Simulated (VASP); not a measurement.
# Hf (Fm-3m) in VASP: a series of runs

Runs on Hf. Level: PBE. Tasks: electric field gradients.

Everything below comes from runs of VASP 6.6.1. Logs are shortened: lines on timing, memory, paths and dates and some standing lists are left out, and cuts for length are marked.

## 1. The cell of the first run

It takes space group Fm-3m (No. 225, cubic). The conventional cell has a = 4.410 Å, b = 4.410 Å, c = 4.410 Å, α = 90.00°, β = 90.00°, γ = 90.00°. Within 4.1 Å of Hf (site symmetry m-3m) lie 12 Hf at 3.12 Å.

This isn't the form of Hf at room conditions, which is hcp.

## 2. Electric field gradients, PBE (21.44 Å³/atom)

Contents of INCAR:

```
SYSTEM = Hf
PREC = Accurate
ENCUT = 400
EDIFF = 1E-8
ISMEAR = -1
SIGMA = 0.03
LREAL = .False.
LASPH = .True.
NELM = 120
ALGO = Normal
ISIF = 2
LWAVE = .False.
LCHARG = .False.
GGA = PE
LEFG = .True.
NBANDS = 11
GGA_COMPAT = .False.
```

Contents of KPOINTS:

```
Automatic mesh
0
Gamma
  13 13 13
  0 0 0
```

Contents of POSCAR:

```
Hf
1.0
    0.0000000000      2.2051002222      2.2051002222
    2.2051002222      0.0000000000      2.2051002222
    2.2051002222      2.2051002222      0.0000000000
Hf
1
Direct
    0.0000000000      0.0000000000      0.0000000000
```

Potentials or basis: VASP PAW PBE potentials, release 64 (Hf_pv).

Command:

```sh
$ cat potpaw_PBE.64/Hf_pv/POTCAR > POTCAR
$ mpirun -np 1 vasp_std > vasp.out
```

OUTCAR:

```text
SYSTEM = Hf
   PREC = Accurate
   ENCUT = 400
   EDIFF = 1E-8
   ISMEAR = -1
   LREAL = .False.
   LASPH = .True.
   NELM = 120
   ISIF = 2
   GGA = PE

 ion  position               nearest neighbor table
   1  0.000  0.000  0.000-

  LATTYP: Found a face centered cubic cell.
 ALAT       =     4.4102004444

  Lattice vectors:

 A1 = (   0.0000000000,   2.2051002222,   2.2051002222)
 A2 = (   2.2051002222,   0.0000000000,   2.2051002222)
 A3 = (   2.2051002222,   2.2051002222,   0.0000000000)

Analysis of symmetry for initial positions (statically):
=====================================================================
 Subroutine PRICEL returns:
 Original cell was already a primitive cell.

 Routine SETGRP: Setting up the symmetry group for a
 face centered cubic supercell.

 Subroutine GETGRP returns: Found 48 space group operations
 (whereof 48 operations were pure point group operations)
 out of a pool of 48 trial point group operations.

The static configuration has the point symmetry O_h .

Analysis of symmetry for dynamics (positions and initial velocities):
=====================================================================
 Subroutine PRICEL returns:
 Original cell was already a primitive cell.

 Routine SETGRP: Setting up the symmetry group for a
 face centered cubic supercell.

 Subroutine GETGRP returns: Found 48 space group operations
 (whereof 48 operations were pure point group operations)
 out of a pool of 48 trial point group operations.

The dynamic configuration has the point symmetry O_h .

 Subroutine INISYM returns: Found 48 space group operations
 (whereof 48 operations are pure point group operations),
 and found     1 'primitive' translations

----------------------------------------------------------------------------------------

                                     Primitive cell

  volume of cell :      21.4445

  direct lattice vectors                    reciprocal lattice vectors
[... 123 lines left out ...]

 Free energy of the ion-electron system (eV)
  ---------------------------------------------------
  ext. energy  EPLUGINS =         0.00000000
  ---------------------------------------------------
  free energy    TOTEN  =        -9.83870157 eV

  energy without entropy =       -9.83422085  energy(sigma->0) =       -9.83646121

 E-fermi :   5.0242     XC(G=0): -11.4799

 val. band max:        5.0227006499   @ k =   0.3077   0.0000   0.0000
 cond. band min:       5.0251377604   @ k =  -0.3077   0.3077   0.0000
 fundamental gap:      0.0024371105
 Fermi energy:         5.0241534188

 k-point     1 :       0.0000    0.0000    0.0000
  band No.  band energies     occupation
      1     -24.8197      2.00000
      2     -24.8197      2.00000
      3     -24.8197      2.00000
      4      -2.3149      2.00000
      5       6.4596      0.00000
      6       6.4596      0.00000
      7       6.4596      0.00000
      8       9.4054      0.00000
      9       9.4054      0.00000
     10      16.4949      0.00000
     11      18.2555      0.00000
[... 309 lines left out ...]
 k-point    24 :       0.4615    0.1538    0.0000
  band No.  band energies     occupation
      1     -25.6388      2.00000
      2     -25.0481      2.00000
      3     -24.9921      2.00000
      4       1.8100      2.00000
      5       4.5748      2.00000
      6       5.7047      0.00000
      7       7.0631      0.00000
      8      11.3031      0.00000
      9      11.7402      0.00000
     10      15.0626      0.00000
     11      18.2228      0.00000

 [... further k-points ...]

------------------------ aborting loop because EDIFF is reached ----------------------------------------

  FORCE on cell =-STRESS in cart. coord.  units (eV):
  Direction    XX          YY          ZZ          XY          YZ          ZX
  --------------------------------------------------------------------------------------
  -------------------------------------------------------------------------------------
  Total        0.6918852      0.6918852      0.6918852      0.0000000      0.0000000      0.0000000
  in kB       51.6927469     51.6927469     51.6927469      0.0000000      0.0000000      0.0000000
  external PRESSURE =      51.6927469 kB  Pullay stress =       0.0000000 kB

 VOLUME and BASIS-vectors are now :
 -----------------------------------------------------------------------------
  energy-cutoff  :      400.00
  volume of cell :       21.44
      direct lattice vectors                 reciprocal lattice vectors
     0.000000000  2.205100222  2.205100222    -0.226747063  0.226747063  0.226747063
     2.205100222  0.000000000  2.205100222     0.226747063 -0.226747063  0.226747063
     2.205100222  2.205100222  0.000000000     0.226747063  0.226747063 -0.226747063

 POSITION                                       TOTAL-FORCE (eV/Angst)
 -----------------------------------------------------------------------------------
      0.00000      0.00000      0.00000        -0.000000      0.000000     -0.000000
 -----------------------------------------------------------------------------------
    total drift:                                0.000000      0.000000     -0.000000

  FREE ENERGIE OF THE ION-ELECTRON SYSTEM (eV)
  ---------------------------------------------------
  free  energy   TOTEN  =        -9.8387015660 eV

  energy  without entropy=       -9.8342208549  energy(sigma->0) =       -9.83646121

 Electric field gradients (V/A^2)
---------------------------------------------------------------------
 ion       V_xx      V_yy      V_zz      V_xy      V_xz      V_yz
---------------------------------------------------------------------
   1      -0.000     0.000    -0.000     0.000     0.000     0.000
---------------------------------------------------------------------

 Electric field gradients after diagonalization (V/A^2)
 (convention: |V_zz| > |V_xx| > |V_yy|)
----------------------------------------------------------------------
 ion       V_xx      V_yy      V_zz     asymmetry (V_yy - V_xx)/ V_zz
----------------------------------------------------------------------
   1      -0.000    -0.000     0.001       0.000
----------------------------------------------------------------------

           NMR quadrupolar parameters

 Cq : quadrupolar parameter    Cq=e*Q*V_zz/h
 eta: asymmetry parameters     (V_yy - V_xx)/ V_zz
 Q  : nuclear electric quadrupole moment in mb (millibarn)
----------------------------------------------------------------------
 ion       Cq(MHz)       eta       Q (mb)
----------------------------------------------------------------------
   1       0.000       0.000       1.000
----------------------------------------------------------------------
```

OSZICAR:

```text
N       E                     dE             d eps       ncg     rms          rms(c)
DAV:   1     0.108866468287E+02    0.10887E+02   -0.49140E+03  1867   0.683E+02
DAV:   2    -0.975804342425E+01   -0.20645E+02   -0.20010E+02  2255   0.138E+02
DAV:   3    -0.101490231772E+02   -0.39098E+00   -0.38932E+00  2356   0.138E+01
DAV:   4    -0.101504103596E+02   -0.13872E-02   -0.13871E-02  2105   0.972E-01
DAV:   5    -0.101504174241E+02   -0.70645E-05   -0.70650E-05  2340   0.610E-02    0.467E+01
DAV:   6    -0.992117768673E+01    0.22924E+00   -0.19032E-01  2094   0.330E+00    0.280E+01
DAV:   7    -0.984239574932E+01    0.78782E-01   -0.30940E-01  2166   0.406E+00    0.145E+00
DAV:   8    -0.983866609309E+01    0.37297E-02   -0.22890E-02  2082   0.105E+00    0.260E-01
DAV:   9    -0.983870106638E+01   -0.34973E-04   -0.36891E-04  2212   0.148E-01    0.544E-02
DAV:  10    -0.983870155172E+01   -0.48534E-06   -0.16970E-05  2138   0.330E-02    0.421E-02
DAV:  11    -0.983870155413E+01   -0.24143E-08   -0.22125E-06  2210   0.114E-02    0.392E-03
DAV:  12    -0.983870160352E+01   -0.49386E-07   -0.36459E-08  2256   0.179E-03    0.199E-03
DAV:  13    -0.983870156349E+01    0.40028E-07   -0.48401E-10  1329   0.177E-04    0.391E-05
DAV:  14    -0.983870156603E+01   -0.25423E-08   -0.35864E-11  1203   0.552E-05
   1 F= -.98387016E+01 E0= -.98364612E+01  d E =-.448071E-02
```

Run time: 15 s. Hardware: 1 thread of Intel Xeon 8259CL, shared host; peak memory 0.13 GiB.

Results:

```
Free energy                             : -9.8387 eV
Pressure                                : 5.2 GPa
Band gap on the k mesh                  : zero (bands 5 and 6 overlap by 1.99 eV)
Largest electric field gradient by atom : under 0.05 V/Å² on every atom
```

Caveat: the cell stands under pressure; spin-orbit coupling is left out, which moves the levels of the heavy elements.

## 3. Electric field gradients, PBE (22.32 Å³/atom)

This run uses another cell than the first one, of 22.32 Å³/atom.

Contents of INCAR:

```
SYSTEM = Hf
  ALGO = Normal
  EDIFF = 1E-8
  ENCUT = 400
  GGA = PE
  GGA_COMPAT = .FALSE.
  ISIF = 2
  ISMEAR = -1
  LASPH = .TRUE.
  LCHARG = .FALSE.
  LEFG = .TRUE.
  LREAL = .FALSE.
  LWAVE = .FALSE.
  NBANDS = 11
  NELM = 120
  PREC = Accurate
  SIGMA = 0.03
```

Contents of KPOINTS:

```
k-points
0
G
  13 13 13
  0 0 0
```

Contents of POSCAR:

```
Hf
1.0
    0.0000000000      2.2347024152      2.2347024152
    2.2347024152      0.0000000000      2.2347024152
    2.2347024152      2.2347024152      0.0000000000
Hf
1
Direct
    0.0000000000      0.0000000000      0.0000000000
```

Potentials or basis: VASP PAW PBE potentials, release 64 (Hf_pv).

Command:

```sh
$ cat potpaw_PBE.64/Hf_pv/POTCAR > POTCAR
$ mpirun -np 1 vasp_std > vasp.out
```

OUTCAR:

```text
SYSTEM = Hf
   EDIFF = 1E-8
   ENCUT = 400
   GGA = PE
   ISIF = 2
   ISMEAR = -1
   LASPH = .TRUE.
   LREAL = .FALSE.
   NELM = 120
   PREC = Accurate

 ion  position               nearest neighbor table
   1  0.000  0.000  0.000-

  LATTYP: Found a face centered cubic cell.
 ALAT       =     4.4694048304

  Lattice vectors:

 A1 = (   0.0000000000,   2.2347024152,   2.2347024152)
 A2 = (   2.2347024152,   0.0000000000,   2.2347024152)
 A3 = (   2.2347024152,   2.2347024152,   0.0000000000)

Analysis of symmetry for initial positions (statically):
=====================================================================
 Subroutine PRICEL returns:
 Original cell was already a primitive cell.

 Routine SETGRP: Setting up the symmetry group for a
 face centered cubic supercell.

 Subroutine GETGRP returns: Found 48 space group operations
 (whereof 48 operations were pure point group operations)
 out of a pool of 48 trial point group operations.

The static configuration has the point symmetry O_h .

Analysis of symmetry for dynamics (positions and initial velocities):
=====================================================================
 Subroutine PRICEL returns:
 Original cell was already a primitive cell.

 Routine SETGRP: Setting up the symmetry group for a
 face centered cubic supercell.

 Subroutine GETGRP returns: Found 48 space group operations
 (whereof 48 operations were pure point group operations)
 out of a pool of 48 trial point group operations.

The dynamic configuration has the point symmetry O_h .
[... 160 lines left out ...]
      5       6.1627      0.00000
      6       6.1627      0.00000
      7       6.1627      0.00000
      8       8.9612      0.00000
      9       8.9612      0.00000
     10      16.0802      0.00000
     11      17.8364      0.00000
[... 309 lines left out ...]
 k-point    24 :       0.4615    0.1538    0.0000
  band No.  band energies     occupation
      1     -25.9622      2.00000
      2     -25.4468      2.00000
      3     -25.3983      2.00000
      4       1.5975      2.00000
      5       4.2905      2.00000
      6       5.4220      0.00000
      7       6.7398      0.00000
      8      10.7601      0.00000
      9      11.1698      0.00000
     10      14.3138      0.00000
     11      17.7030      0.00000

 [... further k-points ...]

------------------------ aborting loop because EDIFF is reached ----------------------------------------

  FORCE on cell =-STRESS in cart. coord.  units (eV):
  Direction    XX          YY          ZZ          XY          YZ          ZX
  --------------------------------------------------------------------------------------
  -------------------------------------------------------------------------------------
  Total        0.0761446      0.0761446      0.0761446     -0.0000000      0.0000000     -0.0000000
  in kB        5.4658882      5.4658882      5.4658882     -0.0000000      0.0000000     -0.0000000
  external PRESSURE =       5.4658882 kB  Pullay stress =       0.0000000 kB

 VOLUME and BASIS-vectors are now :
 -----------------------------------------------------------------------------
  energy-cutoff  :      400.00
  volume of cell :       22.32
      direct lattice vectors                 reciprocal lattice vectors
     0.000000000  2.234702415  2.234702415    -0.223743437  0.223743437  0.223743437
     2.234702415  0.000000000  2.234702415     0.223743437 -0.223743437  0.223743437
     2.234702415  2.234702415  0.000000000     0.223743437  0.223743437 -0.223743437

 POSITION                                       TOTAL-FORCE (eV/Angst)
 -----------------------------------------------------------------------------------
      0.00000      0.00000      0.00000        -0.000000     -0.000000     -0.000000
 -----------------------------------------------------------------------------------
    total drift:                                0.000000      0.000000     -0.000000

  FREE ENERGIE OF THE ION-ELECTRON SYSTEM (eV)
  ---------------------------------------------------
  free  energy   TOTEN  =        -9.8543903781 eV

  energy  without entropy=       -9.8497698513  energy(sigma->0) =       -9.85208011

 Electric field gradients (V/A^2)
---------------------------------------------------------------------
 ion       V_xx      V_yy      V_zz      V_xy      V_xz      V_yz
---------------------------------------------------------------------
   1       0.000     0.000    -0.000    -0.000    -0.000    -0.000
---------------------------------------------------------------------

 Electric field gradients after diagonalization (V/A^2)
 (convention: |V_zz| > |V_xx| > |V_yy|)
----------------------------------------------------------------------
 ion       V_xx      V_yy      V_zz     asymmetry (V_yy - V_xx)/ V_zz
----------------------------------------------------------------------
   1       0.000     0.000    -0.001       0.000
----------------------------------------------------------------------

           NMR quadrupolar parameters

 Cq : quadrupolar parameter    Cq=e*Q*V_zz/h
 eta: asymmetry parameters     (V_yy - V_xx)/ V_zz
 Q  : nuclear electric quadrupole moment in mb (millibarn)
----------------------------------------------------------------------
 ion       Cq(MHz)       eta       Q (mb)
----------------------------------------------------------------------
   1      -0.000       0.000       1.000
----------------------------------------------------------------------
```

Run time: 15 s. Hardware: 1 thread of Intel Xeon 8259CL, shared host; peak memory 0.14 GiB.

Results:

```
Free energy                             : -9.8544 eV
Pressure                                : 0.5 GPa
Band gap on the k mesh                  : zero (bands 5 and 6 overlap by 1.95 eV)
Largest electric field gradient by atom : under 0.05 V/Å² on every atom
```

Caveat: spin-orbit coupling is left out, which moves the levels of the heavy elements.

## 4. Electric field gradients, PBE (22.76 Å³/atom)

This run uses another cell than the first one, of 22.76 Å³/atom.

INCAR is that of step 3.

KPOINTS is that of step 3.

Contents of POSCAR:

```
Hf
1.0
    0.0000000000      2.2492138765      2.2492138765
    2.2492138765      0.0000000000      2.2492138765
    2.2492138765      2.2492138765      0.0000000000
Hf
1
Direct
    0.0000000000      0.0000000000      0.0000000000
```

Potentials or basis: VASP PAW PBE potentials, release 64 (Hf_pv).

Command:

```sh
$ cat potpaw_PBE.64/Hf_pv/POTCAR > POTCAR
$ mpirun -np 1 vasp_std > vasp.out
```

OUTCAR:

```text
SYSTEM = Hf
   EDIFF = 1E-8
   ENCUT = 400
   GGA = PE
   ISIF = 2
   ISMEAR = -1
   LASPH = .TRUE.
   LREAL = .FALSE.
   NELM = 120
   PREC = Accurate

 ion  position               nearest neighbor table
   1  0.000  0.000  0.000-

  LATTYP: Found a face centered cubic cell.
 ALAT       =     4.4984277530

  Lattice vectors:

 A1 = (   0.0000000000,   2.2492138765,   2.2492138765)
 A2 = (   2.2492138765,   0.0000000000,   2.2492138765)
 A3 = (   2.2492138765,   2.2492138765,   0.0000000000)

[... 542 lines left out ...]
    total drift:                                0.000000      0.000000     -0.000000

  FREE ENERGIE OF THE ION-ELECTRON SYSTEM (eV)
  ---------------------------------------------------
  free  energy   TOTEN  =        -9.8533424730 eV

  energy  without entropy=       -9.8485551831  energy(sigma->0) =       -9.85094883

 Electric field gradients (V/A^2)
---------------------------------------------------------------------
 ion       V_xx      V_yy      V_zz      V_xy      V_xz      V_yz
---------------------------------------------------------------------
   1      -0.000     0.000     0.000    -0.000    -0.000    -0.000
---------------------------------------------------------------------

 Electric field gradients after diagonalization (V/A^2)
 (convention: |V_zz| > |V_xx| > |V_yy|)
----------------------------------------------------------------------
 ion       V_xx      V_yy      V_zz     asymmetry (V_yy - V_xx)/ V_zz
----------------------------------------------------------------------
   1       0.000     0.000    -0.001       0.000
----------------------------------------------------------------------

           NMR quadrupolar parameters

 Cq : quadrupolar parameter    Cq=e*Q*V_zz/h
 eta: asymmetry parameters     (V_yy - V_xx)/ V_zz
 Q  : nuclear electric quadrupole moment in mb (millibarn)
----------------------------------------------------------------------
 ion       Cq(MHz)       eta       Q (mb)
----------------------------------------------------------------------
   1      -0.000       0.000       1.000
----------------------------------------------------------------------
```

Wall time 16 s (1 thread of Intel Xeon 8259CL, shared host); peak memory 0.14 GiB.

Results:

```
Free energy                             : -9.8533 eV
Pressure                                : -1.5 GPa
Band gap on the k mesh                  : zero (bands 5 and 6 overlap by 1.93 eV)
Largest electric field gradient by atom : under 0.05 V/Å² on every atom
```

Levels at points of the mesh, in eV from the Fermi level:
```
           k point  band 2  band 3  band 4  band 5  band 6  band 7  band 8  band 9
(0.00, 0.00, 0.00)  -30.06  -30.06   -7.13    1.42    1.42    1.42    4.14    4.14
```

Caveat: spin-orbit coupling is left out, which moves the levels of the heavy elements.

## 5. Summary

```tsv
cell	gap on the mesh (eV)	pressure (GPa)
a = 3.118 Å, angles 60.0°, 1 atom	none	5.2
a = 3.160 Å, angles 60.0°, 1 atom	none	0.5
a = 3.181 Å, angles 60.0°, 1 atom	none	-1.5
```

Alike in all rows: task electric field gradients; level PBE; potentials or basis VASP PAW PBE potentials, release 64 (Hf_pv); no spin polarisation; k mesh 13 × 13 × 13; cutoff (eV) 400; smearing fermi-dirac 0.03 eV.

Caveats: spin-orbit coupling is left out, which moves the levels of the heavy elements; the cell stands under pressure (at least some runs).

Absolute energies hang on the potentials; compare differences alone.

The gap in the log of VASP goes by the Fermi energy; the results here count the filled bands.